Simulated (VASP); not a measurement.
Here is a VASP 6.6.1 calculation.

Contents of POSCAR:

```
BAs
1.0
    0.0000000000      2.3885000000      2.3885000000
    2.3885000000      0.0000000000      2.3885000000
    2.3885000000      2.3885000000      0.0000000000
B As
1 1
Direct
    0.0000000000      0.0000000000      0.0000000000
    0.7500000000      0.7500000000      0.7500000000
```

File INCAR.step1:

```
SYSTEM = BAs
ALGO     = Normal         ! electronic algorithm
EDIFF    = 1E-5           ! SCF threshold, eV
ENCUT    = 420            ! plane-wave cutoff, eV
GGA      = PE             ! functional
GGA_COMPAT= .False.      
ISIF     = 2              ! what is computed and relaxed
ISMEAR   = 0              ! smearing method
LASPH    = .True.         ! aspherical terms in the spheres
LREAL    = .False.        ! projectors in reciprocal space
LWAVE    = .True.         ! write WAVECAR
NBANDS   = 11             ! bands
NELM     = 120            ! most SCF steps
PREC     = Accurate       ! precision mode
SIGMA    = 0.01           ! smearing width, eV
```

INCAR.step2

```
SYSTEM = BAs
AEXX     = 0.2            ! exact-exchange fraction
AGGAC    = 0.81         
AGGAX    = 0.72         
ALDAC    = 0.19         
ALGO     = Normal         ! electronic algorithm
EDIFF    = 1E-6           ! SCF threshold, eV
ENCUT    = 420            ! plane-wave cutoff, eV
GGA      = B3             ! functional
GGA_COMPAT= .False.      
ISIF     = 2              ! what is computed and relaxed
ISMEAR   = 0              ! smearing method
ISTART   = 1            
LASPH    = .True.         ! aspherical terms in the spheres
LCHARG   = .True.         ! write CHGCAR
LELF     = .True.         ! ELF
LHFCALC  = .True.         ! exact exchange
LREAL    = .False.        ! projectors in reciprocal space
LVHAR    = .True.       
LWAVE    = .False.        ! write WAVECAR
NBANDS   = 11             ! bands
NELM     = 120            ! most SCF steps
PREC     = Accurate       ! precision mode
PRECFOCK = Normal       
SIGMA    = 0.01           ! smearing width, eV
```

KPOINTS

```
k-points
0
Gamma
  4 4 4
  0 0 0
```

Potentials or basis: VASP PAW PBE potentials, release 64 (B, As).

Run with:

```sh
$ cat potpaw_PBE.64/B/POTCAR potpaw_PBE.64/As/POTCAR > POTCAR
$ cp INCAR.step1 INCAR
$ mpirun -np 1 vasp_std > vasp.out
$ cp INCAR.step2 INCAR
$ mpirun -np 1 vasp_std > vasp.out
```

What does it give for the band gap on the k mesh?

2.84 eV (least direct gap 4.69 eV).

Estimate the pressure.

4.8 GPa.

Caveat: the k points lie up to 0.57 Å⁻¹ apart; the PAW data sets were made with another functional, which shifts forces and pressure a little. A k mesh can miss the band edges.

Cost: the B3LYP single point behind this (2 atoms in its input) took 72 s on one MPI rank of Intel Xeon 8259CL. The host was shared with other jobs.
